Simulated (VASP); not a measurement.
A run of VASP 6.6.1 is set up as follows.

Contents of INCAR:

```
SYSTEM = PaTe
ALGO = Normal
EDIFF = 1E-7
ENCUT = 520
GGA = PE
ISIF = 2
ISMEAR = 0
ISPIN = 2
LASPH = .True.
LCHARG = .False.
LDAU = .True.
LDAUJ = 0 0
LDAUL = 3 -1
LDAUPRINT = 1
LDAUTYPE = 2
LDAUU = 3 0
LMAXMIX = 6
LORBIT = 11
LREAL = .False.
LWAVE = .False.
MAGMOM = 1.75 0
NBANDS = 20
NELM = 150
PREC = Accurate
SIGMA = 0.05
```

File KPOINTS:

```
k-points
0
Gamma
  8 8 8
  0 0 0
```

POSCAR

```
PaTe
1.0
    2.1539128554      1.2435621670      3.9585618348
   -2.1539128554      1.2435621670      3.9585618348
    0.0000000000     -2.4871243337      3.9585618349
Pa Te
1 1
Direct
    0.5000000000      0.5000000000      0.5000000000
    0.0000000000      0.0000000000      0.0000000000
```

Potentials or basis: VASP PAW PBE potentials, release 64 (Pa, Te).

Run with:

```bash
$ cat potpaw_PBE.64/Pa/POTCAR potpaw_PBE.64/Te/POTCAR > POTCAR
$ mpirun -np 1 vasp_std > vasp.out
```

Q: Predict the net moment.

A: 1.72 μB per cell.

Q: Predict the pressure.

A: -1.0 GPa.

Q: What does it give for the site moments?

A: Pa +1.60; Te -0.05 μB.

Eigenvalues of the final occupation matrices:
| site | spin | trace | eigenvalues |
| --- | --- | --- | --- |
| site 1 f | 1 | 1.56 | 0.01 0.01 0.01 0.01 0.02 0.75 0.75 |
| site 1 f | 2 | 0.09 | 0.01 0.01 0.01 0.01 0.02 0.02 0.02 |

Caveat: spin-orbit coupling is left out, which moves the levels of the heavy elements; the U is typed as a test and isn't derived for this compound.

Time and hardware: the PBE+U single point behind this (2 atoms in its input) took 4.8 min of wall time on one MPI rank of Intel Xeon Platinum 8488C (Sapphire Rapids). The host was shared, so the time is rough.
